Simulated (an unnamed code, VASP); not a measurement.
## ZnS in VASP and in the unnamed code

```
CELL_PARAMETERS angstrom
3.80714 0.00000 0.00000
-1.90357 3.29708 0.00000
0.00000 0.00000 6.24776
ATOMIC_POSITIONS crystal
Zn 0.33333 0.66667 0.00539
Zn 0.66667 0.33333 0.50539
S 0.33333 0.66667 0.37961
S 0.66667 0.33333 0.87961
```

Alike in both runs: task single point; functional r2SCAN; k mesh 12 × 12 × 6; occupations fermi-dirac, width 0.02 eV; no spin polarisation.

|  | VASP | unnamed code |
| --- | --- | --- |
| version | VASP 6.6.1 | unnamed code |
| potentials or method | VASP PAW PBE potentials, release 64 (Zn, S) | PAW plane waves |
| plane-wave cutoff (eV) | 520 | 500 |
| valence electrons in the cell | 36 | 36 |

|  | VASP | unnamed code | unnamed code less VASP |
| --- | --- | --- | --- |
| gap on the k mesh at the Fermi level (eV) | 2.78 | 2.77 | -0.012 |
| pressure (GPa) | 0.0 | 0.0 | -0.01 |

VASP's potentials were made for PBE, not for r2SCAN.

Run times:

- unnamed code: 30 s of wall time on 2 threads of an Intel Xeon 6975P-C (Granite Rapids), started by `dft run input.yaml --threads 2 --pin off --max-ram 5120MiB --backend cpu --events-out ev --progress --plain --runs-dir out`.

Each time is that of a single run on a shared host, so it is rough. A run may also have computed things that aren't shown. The unnamed code was a development build.
